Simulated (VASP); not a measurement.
# Pr2B (P-4m2) in VASP: notebook

Pr2B is run at these levels: PBE; tasks: single point.

Program: VASP 6.6.1. These are calculated values, not measurements. Logs are shortened: lines on timing, memory, paths and dates and some standing lists are left out, and cuts for length are marked.

### Step 1. The cell of the first run

The structure is tetragonal, space group P-4m2 (No. 115). The conventional cell has a = 4.586 Å, b = 4.586 Å, c = 3.772 Å, α = 90.00°, β = 90.00°, γ = 90.00°. Within 3.5 Å of Pr (site symmetry 2mm) lie 4 B at 2.63 to 3.39 Å and 4 Pr at 3.46 Å. B (site symmetry -4m2) has 8 Pr at 2.63 to 3.39 Å within 3.5 Å.

The cell was generated, and may not be a known phase.

### Step 2. Single point, PBE

File INCAR:

```
  ALGO = Normal
  EDIFF = 1E-6
  ENCUT = 500
  GGA = PE
  GGA_COMPAT = F
  ISIF = 2
  ISMEAR = 0
  LASPH = T
  LCHARG = F
  LMAXMIX = 6
  LREAL = F
  LWAVE = F
  NBANDS = 20
  NELM = 200
  PREC = Accurate
  SIGMA = 0.1
```

File KPOINTS:

```
k-points
0
Gamma
  8 8 10
```

File POSCAR:

```
Pr2B
1.0
    4.5859276788      0.0000000000      0.0000000000
    0.0000000000      4.5859276788      0.0000000000
    0.0000000000      0.0000000000      3.7718649770
Pr B
2 1
Direct
    0.5000000000      0.0000000000      0.6602981047
    0.0000000000      0.5000000000      0.3397018953
    0.0000000000      0.0000000000      0.0000000000
```

Potentials or basis: VASP PAW PBE potentials, release 64 (Pr_3, B), 4f in core.

Run with:

```sh
$ cat potpaw_PBE.64/Pr_3/POTCAR potpaw_PBE.64/B/POTCAR > POTCAR
$ mpirun -np 1 vasp_std > vasp.out
```

OUTCAR:

```text
EDIFF = 1E-6
   ENCUT = 500
   GGA = PE
   ISIF = 2
   ISMEAR = 0
   LASPH = T
   LREAL = F
   NELM = 200
   PREC = Accurate

 ion  position               nearest neighbor table
   1  0.500  0.000  0.660-   3 2.63   3 2.63   2 3.46   2 3.46   2 3.46   2 3.46
   2  0.000  0.500  0.340-   3 2.63   3 2.63   1 3.46   1 3.46   1 3.46   1 3.46
   3  0.000  0.000  0.000-   1 2.63   2 2.63   2 2.63   1 2.63

  LATTYP: Found a simple tetragonal cell.
 ALAT       =     4.5859276788
 C/A-ratio  =     0.8224867990

  Lattice vectors:

 A1 = (   4.5859276788,   0.0000000000,   0.0000000000)
 A2 = (   0.0000000000,   4.5859276788,   0.0000000000)
 A3 = (   0.0000000000,   0.0000000000,   3.7718649770)

Analysis of symmetry for initial positions (statically):
=====================================================================
 Subroutine PRICEL returns:
 Original cell was already a primitive cell.

 Routine SETGRP: Setting up the symmetry group for a
 simple tetragonal supercell.

 Subroutine GETGRP returns: Found  8 space group operations
 (whereof  8 operations were pure point group operations)
 out of a pool of 16 trial point group operations.

The static configuration has the point symmetry D_2d.

Analysis of symmetry for dynamics (positions and initial velocities):
=====================================================================
 Subroutine PRICEL returns:
 Original cell was already a primitive cell.

 Routine SETGRP: Setting up the symmetry group for a
 simple tetragonal supercell.

 Subroutine GETGRP returns: Found  8 space group operations
 (whereof  8 operations were pure point group operations)
 out of a pool of 16 trial point group operations.

The dynamic configuration has the point symmetry D_2d.

 Subroutine INISYM returns: Found  8 space group operations
 (whereof  8 operations are pure point group operations),
 and found     1 'primitive' translations

----------------------------------------------------------------------------------------

                                     Primitive cell

  volume of cell :      79.3251

  direct lattice vectors                    reciprocal lattice vectors
     4.585927679  0.000000000  0.000000000     0.218058389  0.000000000  0.000000000
     0.000000000  4.585927679  0.000000000     0.000000000  0.218058389  0.000000000
     0.000000000  0.000000000  3.771864977     0.000000000  0.000000000  0.265120837

  length of vectors
     4.585927679  4.585927679  3.771864977     0.218058389  0.218058389  0.265120837

  position of ions in fractional coordinates (direct lattice)
     0.500000000  0.000000000  0.660298105
     0.000000000  0.500000000  0.339701895
     0.000000000  0.000000000  0.000000000

  ion indices of the primitive-cell ions
   primitive index   ion index
                 1           1
                 2           2
                 3           3

----------------------------------------------------------------------------------------

 KPOINTS: k-points

Automatic generation of k-mesh.
 Grid dimensions read from file:
 generate k-points for:    8    8   10

 Generating k-lattice:

  Cartesian coordinates                     Fractional coordinates (reciprocal lattice)
     0.027257299  0.000000000  0.000000000     0.125000000  0.000000000  0.000000000
     0.000000000  0.027257299  0.000000000     0.000000000  0.125000000  0.000000000
     0.000000000  0.000000000  0.026512084     0.000000000  0.000000000  0.100000000

  Length of vectors
     0.027257299  0.027257299  0.026512084

  Shift w.r.t. Gamma in fractional coordinates (k-lattice)
     0.000000000  0.000000000  0.000000000

 Subroutine IBZKPT returns following result:
 ===========================================

 Found     90 irreducible k-points:

 Following reciprocal coordinates:
            Coordinates               Weight
  0.000000  0.000000  0.000000      1.000000
  0.125000  0.000000  0.000000      4.000000
  0.250000  0.000000  0.000000      4.000000
  0.375000  0.000000  0.000000      4.000000
  0.500000  0.000000  0.000000      2.000000
  0.125000  0.125000  0.000000      4.000000
[... 16 lines left out ...]
  0.375000  0.125000  0.100000     16.000000
  0.500000  0.125000  0.100000      8.000000
 [... further k-points ...]
   k-points           NKPTS =     90   k-points in BZ     NKDIM =     90   number of bands    NBANDS=     20
   number of dos      NEDOS =    301   number of ions     NIONS =      3
   total plane-waves  NPLWV =  36288
   dimension x,y,z NGX =    36 NGY =   36 NGZ =   28
   dimension x,y,z NGXF=    72 NGYF=   72 NGZF=   56
   ions per type =               2   1
   NGX,Y,Z   is equivalent  to a cutoff of  13.05, 13.05, 12.34 a.u.
   NGXF,Y,Z  is equivalent  to a cutoff of  26.10, 26.10, 24.68 a.u.
 SYSTEM =  unknown system
   PREC   = accura    normal or accurate (medium, high low for compatibility)
   ISTART =      0    job   : 0-new  1-cont  2-samecut
   ICHARG =      2    charge: 1-file 2-atom 10-const
   ISPIN  =      1    spin polarized calculation?
   LNONCOLLINEAR =      F non collinear calculations
   LSORBIT =      F    spin-orbit coupling
   LASPH  =      T    aspherical Exc in radial PAW
   ENCUT  =  500.0 eV  36.75 Ry    6.06 a.u.   8.36  8.36  6.88*2*pi/ulx,y,z
   NELM   =    200;   NELMIN=  2; NELMDL= -5     # of ELM steps
   EDIFF  = 0.1E-05   stopping-criterion for ELM
   LREAL  =      F    real-space projection
   EDIFFG = 0.1E-04   stopping-criterion for IOM
   NSW    =      0    number of steps for IOM
   IBRION =     -1    ionic relax: 0-MD 1-quasi-New 2-CG
   NFREE  =      0    steps in history (QN), initial steepest desc. (CG)
   ISIF   =      2    stress and relaxation
   ISYM   =      2    0-nonsym 1-usesym 2-fastsym
   POTIM  = 0.5000    time-step for ionic-motion
   TEBEG  =    0.0;   TEEND  =   0.0 temperature during run
   PSTRESS=    0.0 pullay stress
   NELECT =      25.0000    total number of electrons
   NUPDOWN=      -1.0000    fix difference up-down
   EMIN   =  10.00;   EMAX   =-10.00  energy-range for DOS
   EFERMI =   0.00;   METHOD = LEGACY
   ISMEAR =     0;   SIGMA  =   0.10  broadening in eV -4-tet -1-fermi 0-gaus
   EFERMI_NEDOS =   21; number of points for ismear=-14 and -15
   IALGO  =     38    algorithm
   IMIX   =      4    mixing-type and parameters
     AMIX     =   0.40;   BMIX     =  1.00
     AMIX_MAG =   1.60;   BMIX_MAG =  1.00
  volume/ion in A,a.u.               =      26.44       178.44
  Fermi-wavevector in a.u.,A,eV,Ry     =   1.114084  2.105314 16.887326  1.241183
  Thomas-Fermi vector in A             =   2.250676
   LORBIT       =      0    0 simple, 1 ext, 2 COOP (PROOUT), +10 PAW based schemes
   GGA     = PE    functional components
   LHFCALC =     F    Hartree Fock is set to
   AEXX    =    0.0000 exact exchange contribution
   IVDW    =     0    specifies the selected vdW correction
   LEPSILON=     F    determine dielectric tensor
   LRPA    =     F    only Hartree local field effects (RPA)
 non-spin polarized calculation
 Gauss-broadening in eV      SIGMA  =   0.10
  energy-cutoff  :      500.00
  volume of cell :       79.33
 maximum number of plane-waves:      2044
 NGX is ok and might be reduce to    36

 number of electron      25.0000000 magnetization

 Free energy of the ion-electron system (eV)
  ---------------------------------------------------
  ext. energy  EPLUGINS =         0.00000000
  ---------------------------------------------------
  free energy    TOTEN  =       -15.51248158 eV

  energy without entropy =      -15.49225611  energy(sigma->0) =      -15.50236885

 E-fermi :   3.3446     XC(G=0):  -9.8165

 val. band max:        3.3418877215   @ k =   0.1250   0.1250   0.0000
 cond. band min:       3.3510628553   @ k =   0.1250   0.0000   0.1000
 fundamental gap:      0.0091751339
 Fermi energy:         3.3446175737

 k-point     1 :       0.0000    0.0000    0.0000
  band No.  band energies     occupation
      1     -32.7017      2.00000
      2     -32.4768      2.00000
      3     -15.0689      2.00000
      4     -15.0689      2.00000
      5     -14.4056      2.00000
      6     -14.2220      2.00000
[... 12 lines left out ...]
     19       7.6423      0.00000
     20       7.6423      0.00000

 k-point     2 :       0.1250    0.0000    0.0000
  band No.  band energies     occupation
      1     -32.6929      2.00000
      2     -32.4851      2.00000
      3     -15.0571      2.00000
      4     -15.0381      2.00000
      5     -14.4204      2.00000
      6     -14.2242      2.00000
[... 12 lines left out ...]
     19       7.6434      0.00000
     20       7.9230      0.00000

 k-point     3 :       0.2500    0.0000    0.0000
  band No.  band energies     occupation
      1     -32.6679      2.00000
      2     -32.5088      2.00000
      3     -15.0163      2.00000
      4     -14.9498      2.00000
      5     -14.4967      2.00000
      6     -14.3238      2.00000
[... 12 lines left out ...]
     19       7.6371      0.00000
     20       7.8548      0.00000

 k-point     4 :       0.3750    0.0000    0.0000
  band No.  band energies     occupation
      1     -32.6307      2.00000
      2     -32.5446      2.00000
      3     -14.9362      2.00000
      4     -14.8171      2.00000
      5     -14.6432      2.00000
      6     -14.4676      2.00000
[... 12 lines left out ...]
     19       7.3095      0.00000
     20       7.5353      0.00000

 k-point     5 :       0.5000    0.0000    0.0000
  band No.  band energies     occupation
      1     -32.5877      2.00000
      2     -32.5871      2.00000
      3     -14.8381      2.00000
      4     -14.7727      2.00000
      5     -14.6962      2.00000
      6     -14.5932      2.00000
[... 12 lines left out ...]
     19       7.3663      0.00000
     20       7.4359      0.00000

 k-point     6 :       0.1250    0.1250    0.0000
  band No.  band energies     occupation
      1     -32.6847      2.00000
      2     -32.4927      2.00000
      3     -15.1067      2.00000
      4     -14.9493      2.00000
      5     -14.4633      2.00000
      6     -14.2968      2.00000
[... 12 lines left out ...]
     19       7.8097      0.00000
     20       7.9457      0.00000

 k-point     7 :       0.2500    0.1250    0.0000
  band No.  band energies     occupation
      1     -32.6614      2.00000
      2     -32.5144      2.00000
      3     -15.1168      2.00000
      4     -14.8206      2.00000
      5     -14.6096      2.00000
      6     -14.3298      2.00000
[... 12 lines left out ...]
     19       7.5363      0.00000
     20       8.0237      0.00000
[... 277 lines left out ...]
 k-point    20 :       0.5000    0.0000    0.1000
  band No.  band energies     occupation
      1     -32.5841      2.00000
      2     -32.5836      2.00000
      3     -14.8539      2.00000
      4     -14.7945      2.00000
      5     -14.6907      2.00000
      6     -14.5861      2.00000
[... 12 lines left out ...]
     19       7.4168      0.00000
     20       7.6074      0.00000

 k-point    21 :       0.1250    0.1250    0.1000
  band No.  band energies     occupation
      1     -32.6794      2.00000
      2     -32.4910      2.00000
      3     -15.0915      2.00000
      4     -14.9438      2.00000
      5     -14.4925      2.00000
      6     -14.3500      2.00000
[... 12 lines left out ...]
     19       7.8253      0.00000
     20       8.3789      0.00000

 k-point    22 :       0.2500    0.1250    0.1000
  band No.  band energies     occupation
      1     -32.6565      2.00000
      2     -32.5123      2.00000
      3     -15.1034      2.00000
      4     -14.8243      2.00000
      5     -14.6253      2.00000
      6     -14.3645      2.00000
[... 12 lines left out ...]
     19       7.5836      0.00000
     20       8.2774      0.00000

 k-point    23 :       0.3750    0.1250    0.1000
  band No.  band energies     occupation
      1     -32.6227      2.00000
      2     -32.5446      2.00000
      3     -15.0619      2.00000
      4     -14.7994      2.00000
      5     -14.6843      2.00000
      6     -14.4012      2.00000
[... 12 lines left out ...]
     19       7.1408      0.00000
     20       7.8718      0.00000

 k-point    24 :       0.5000    0.1250    0.1000
  band No.  band energies     occupation
      1     -32.5835      2.00000
      2     -32.5831      2.00000
      3     -14.9844      2.00000
      4     -14.9278      2.00000
      5     -14.5720      2.00000
      6     -14.4878      2.00000
[... 12 lines left out ...]
     19       6.8111      0.00000
     20       7.9360      0.00000

 [... further k-points ...]

------------------------ aborting loop because EDIFF is reached ----------------------------------------

  FORCE on cell =-STRESS in cart. coord.  units (eV):
  Direction    XX          YY          ZZ          XY          YZ          ZX
  --------------------------------------------------------------------------------------
  -------------------------------------------------------------------------------------
  Total        0.0092056      0.0092056      0.0251918      0.0000000      0.0000000      0.0000000
  in kB        0.1859306      0.1859306      0.5088138      0.0000000      0.0000000      0.0000000
  external PRESSURE =       0.2935584 kB  Pullay stress =       0.0000000 kB

 VOLUME and BASIS-vectors are now :
 -----------------------------------------------------------------------------
  energy-cutoff  :      500.00
  volume of cell :       79.33
      direct lattice vectors                 reciprocal lattice vectors
     4.585927679  0.000000000  0.000000000     0.218058389  0.000000000  0.000000000
     0.000000000  4.585927679  0.000000000     0.000000000  0.218058389  0.000000000
     0.000000000  0.000000000  3.771864977     0.000000000  0.000000000  0.265120837

 POSITION                                       TOTAL-FORCE (eV/Angst)
 -----------------------------------------------------------------------------------
      2.29296      0.00000      2.49056        -0.000000      0.000000      0.001778
      0.00000      2.29296      1.28131         0.000000      0.000000     -0.001778
      0.00000      0.00000      0.00000         0.000000      0.000000      0.000000
 -----------------------------------------------------------------------------------
    total drift:                                0.000000      0.000000      0.000000

  FREE ENERGIE OF THE ION-ELECTRON SYSTEM (eV)
  ---------------------------------------------------
  free  energy   TOTEN  =       -15.5124815842 eV

  energy  without entropy=      -15.4922561084  energy(sigma->0) =      -15.50236885
```

Run time: 93 s. Hardware: 1 thread of Intel Xeon Platinum 8488C (Sapphire Rapids), shared host; peak memory 0.26 GiB.

Results:

```yaml
Free_energy: -15.5125 eV
Pressure: 0.0 GPa
Band_gap_on_the_k_mesh: zero (an odd number of electrons rules out a gap without spin polarisation)
```

Caveat: spin-orbit coupling is left out, which moves the levels of the heavy elements; the 4f electrons are frozen in the core, so they carry no moment and show no levels.

(Part 1 of 2 ends here.)
